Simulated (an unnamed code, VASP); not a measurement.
# CdTe: VASP beside the unnamed code

```
CELL_PARAMETERS angstrom
0.01607 3.26149 3.22244
3.26149 0.01607 3.22244
3.27756 3.27756 0.00000
ATOMIC_POSITIONS crystal
Cd 0.00109 0.00109 0.99891
Te 0.24891 0.24891 0.25109
```

Change from the starting cell: strained cell.

Alike in both runs: task relaxation of the atoms; functional PBEsol; k mesh 6 × 6 × 6; occupations gaussian, width 0.02 eV; no spin polarisation.

|  | VASP | unnamed code |
| --- | --- | --- |
| version | VASP 6.6.1 | unnamed code |
| potentials or method | VASP PAW PBE potentials, release 64 (Cd, Te) | scalar-relativistic, plane waves, PAW |
| plane-wave cutoff (eV) | 450 | 600 |
| valence electrons in the cell | 18 | 36 |

```tsv
	VASP	unnamed code	unnamed code less VASP
gap on the k mesh at the Fermi level, each at its own relaxed structure (eV)	0.61	0.61	-0.002
```

VASP's potentials were made for PBE, not for PBEsol. VASP's potentials hold 18 valence electrons a cell and the unnamed code's 36, so a difference there can come from the potentials and not from the codes. The unnamed code's warnings: stress scf threshold loose.

Spin-orbit coupling is off throughout.

Run times:

- unnamed code: 7.2 s of wall time on 4 threads of an Intel Xeon Platinum 8259CL (Skylake/Cascade Lake), started by `dft run input.yaml --threads 4 --pin off --max-ram 8192MiB --backend cpu --events-out ev --progress --plain --runs-dir out`.

Each time is that of a single run on a shared host, so it is rough. The unnamed code's time covers its whole relaxation, of 3 steps. The unnamed code was a development build.
